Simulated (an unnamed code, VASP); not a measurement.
# One calculation of Nb, two programs

Contents of INCAR:

```
PREC = Accurate
ENCUT = 600
EDIFF = 1E-7
ISMEAR = 0
SIGMA = 0.1
LREAL = False
LASPH = True
NELM = 100
ALGO = Fast
ISIF = 3
LWAVE = False
LCHARG = False
GGA = PS
IBRION = 2
NSW = 90
EDIFFG = -0.04
```

Contents of KPOINTS:

```
regular mesh
0
Gamma
  9 9 2
```

POSCAR

```
Nb
1.0
    2.8391442884      0.0000000000      0.0000000000
   -1.4195721442      2.4587710788      0.0000000000
    0.0000000000      0.0000000000     10.4689218107
Nb
4
Direct
    0.3333333333      0.6666666667      0.3787831529
    0.6666666667      0.3333333333      0.8787831529
    0.6666666667      0.3333333333      0.6212168471
    0.3333333333      0.6666666667      0.1212168471
```

Input for the unnamed code:

```yaml
crystal:
  lattice:
    - [2.8391442884, 0.0, 0.0]
    - [-1.4195721442, 2.4587710788, 0.0]
    - [0.0, 0.0, 10.4689218107]
  atoms:
    - { symbol: Nb, position: [0.3333333333, 0.6666666667, 0.3787831529] }
    - { symbol: Nb, position: [0.6666666667, 0.3333333333, 0.8787831529] }
    - { symbol: Nb, position: [0.6666666667, 0.3333333333, 0.6212168471] }
    - { symbol: Nb, position: [0.3333333333, 0.6666666667, 0.1212168471] }
basis:
  ecutwfc: 420
kpoints:
  mp_grid: { grid: [9, 9, 2] }
hamiltonian:
  xc: pbesol
scf:
  occupations: { method: gaussian, width: 0.1 }
  lower_state_search: "off"
output:
  forces: true
  stress: true
  eigenvalues: true
relax:
  adjacent_minimum: "off"
  f_tol: 0.04
  max_steps: 70
  cell: { stress_tol: 0.4 }
```

Alike in both runs: task relaxation of cell and atoms; functional PBEsol; k mesh 9 × 9 × 2; occupations gaussian, width 0.1 eV; no spin polarisation.

```csv
,VASP,unnamed code
version,VASP 6.6.1,unnamed code
potentials or method,"VASP PAW PBE potentials, release 64 (Nb_sv)","scalar-relativistic, plane waves, PAW"
plane-wave cutoff (eV),600,420
valence electrons in the cell,52,52
```

VASP gave:

```
gap on the k mesh at the Fermi level, each at its own relaxed structure (eV)  : none
relaxed volume (Å³/atom)                                                      : 18.33
relaxed length of the cell vector where the two differ most in proportion (Å) : 10.633
```

Question: Which values does the unnamed code return?

Answer: gap on the k mesh at the Fermi level, each at its own relaxed structure (eV): none; relaxed volume (Å³/atom): 18.36; relaxed length of the cell vector where the two differ most in proportion (Å): 10.644.

VASP's potentials were made for PBE, not for PBEsol. A gap of «none» marks a metal or a gap that the smearing closes.
